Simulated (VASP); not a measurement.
Write the native input for VASP 6.6.1 that does the following.

```yaml
Task: single point
Functional: PBE
Dispersion: D3(BJ)
Potentials_or_basis: VASP PAW PBE potentials, release 64 (W_sv, S)
Cutoff: 400 eV
k_mesh: 12 × 12 × 1
Occupations: gaussian, width 0.02 eV
Spin: no spin polarisation
Dipole_correction: yes
Further_INCAR_settings: ALGO = Normal; EDIFF = 1e-06; NBANDS = 20; NELMDL = -8
```

The structure of WS2 lies in POSCAR:

```
WS2
1.0
    3.0330000000      0.0000000000      0.0000000000
   -1.5165000000      2.6266550497      0.0000000000
    0.0000000000      0.0000000000     32.0000000000
W S
1 2
Direct
    0.0000000000      0.0000000000      0.5000000000
    0.3333333333      0.6666666667      0.5530937500
    0.3333333333      0.6666666667      0.4469062500
```

These files were run (other wordings do the same):

INCAR

```
SYSTEM = WS2
PREC = Accurate
ENCUT = 400
EDIFF = 1E-6
ISMEAR = 0
SIGMA = 0.02
LREAL = .False.
LASPH = .True.
NELM = 120
ALGO = Normal
ISIF = 2
LWAVE = .False.
LCHARG = .False.
LDIPOL = .True.
IDIPOL = 3
DIPOL = 0.5 0.5 0.500
GGA = PE
IVDW = 12
NBANDS = 20
GGA_COMPAT = .False.
NELMDL = -8
```

KPOINTS

```
Automatic mesh
0
Gamma
  12 12 1
  0 0 0
```

Potentials or basis: VASP PAW PBE potentials, release 64 (W_sv, S).

Launch:

```console
$ cat potpaw_PBE.64/W_sv/POTCAR potpaw_PBE.64/S/POTCAR > POTCAR
$ mpirun -np 1 vasp_std > vasp.out
```

Results of the run:

```json
{"Largest force": "1.398 eV/Å", "Band gap on the k mesh": "1.46 eV (least direct gap 2.26 eV)", "Dispersion energy per atom": "-0.329 eV"}
```

Caveat: spin-orbit coupling is left out, which moves the levels of the heavy elements.

It took 2.2 min on 1 thread of Intel(R) Xeon(R) Processor (Emerald Rapids) (shared host), peak memory 0.29 GiB.
